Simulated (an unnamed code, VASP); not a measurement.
**Two plane-wave programs on W**

File INCAR:

```
SYSTEM = W
ALGO = Fast
EDIFF = 1E-7
ENCUT = 520
GGA = CA
ISIF = 2
ISMEAR = 0
LASPH = .TRUE.
LCHARG = .TRUE.
LELF = .TRUE.
LREAL = .FALSE.
LVHAR = .TRUE.
LWAVE = .FALSE.
NBANDS = 13
NELM = 60
PREC = Accurate
SIGMA = 0.15
```

KPOINTS

```
k-points
0
G
  22 22 22
  0 0 0
```

Contents of POSCAR:

```
W
1.0
    0.0000000000      2.1092358638      1.9029525963
    2.1092358638      0.0000000000      1.9029525963
    2.1092358638      2.1092358638      0.0000000000
W
1
Direct
    0.0000000000      0.0000000000      0.0000000000
```

Input for the unnamed code:

```yaml
crystal:
  lattice:
    - [0.0, 2.1092358638, 1.9029525963]
    - [2.1092358638, 0.0, 1.9029525963]
    - [2.1092358638, 2.1092358638, 0.0]
  atoms:
    - { symbol: W, position: [0.0, 0.0, 0.0] }
basis:
  ecutwfc: 420
kpoints:
  mp_grid: { grid: [22, 22, 22] }
hamiltonian:
  xc: lda
  pseudopotentials: { kind: paw, paw: { folder: soft_1 } }
scf:
  occupations: { method: gaussian, width: 0.15 }
output:
  forces: true
  stress: true
  eigenvalues: true
```

Alike in both runs: task single point; functional LDA; k mesh 22 × 22 × 22; occupations gaussian, width 0.15 eV; no spin polarisation.

|  | VASP | unnamed code |
| --- | --- | --- |
| version | VASP 6.6.1 | unnamed code |
| potentials or method | VASP PAW LDA potentials, release 64 (W_sv) | scalar-relativistic, plane waves, PAW |
| plane-wave cutoff (eV) | 520 | 420 |
| valence electrons in the cell | 14 | 14 |

|  | VASP | unnamed code | unnamed code less VASP |
| --- | --- | --- | --- |
| gap on the k mesh at the Fermi level (eV) | none | none | - |
| pressure (GPa) | -19.9 | -21.2 | -1.28 |
| traceless stress, the component that is largest in VASP (GPa) | -15.45 | -15.40 | +0.041 |

The unnamed code warns that its potentials were made for another functional, while VASP's fit it. LDA's correlation is that of Perdew and Zunger in VASP and of Perdew and Wang (1992) in the unnamed code. A gap of «none» marks a metal or a gap that the smearing closes.

Neither program's run includes spin-orbit coupling.

How long it took:

|  | unnamed code | VASP |
| --- | --- | --- |
| wall time | 2.9 s | not given |
| run on | 1 thread | 1 core |
| processor | AMD EPYC 9R45 (Zen 5) | Intel Xeon Platinum 8488C (Sapphire Rapids) |
| launch command | `dft run input.yaml --threads 1 --pin off --max-ram 2048MiB --backend cpu --events-out ev --progress --plain --runs-dir out` | `mpirun -np 1 vasp_std > vasp.out` |

Each run was timed once on a host shared with other jobs, which can slow it. A run may also have computed things that aren't shown. The unnamed code was a development build. These times show the scale of the cost.
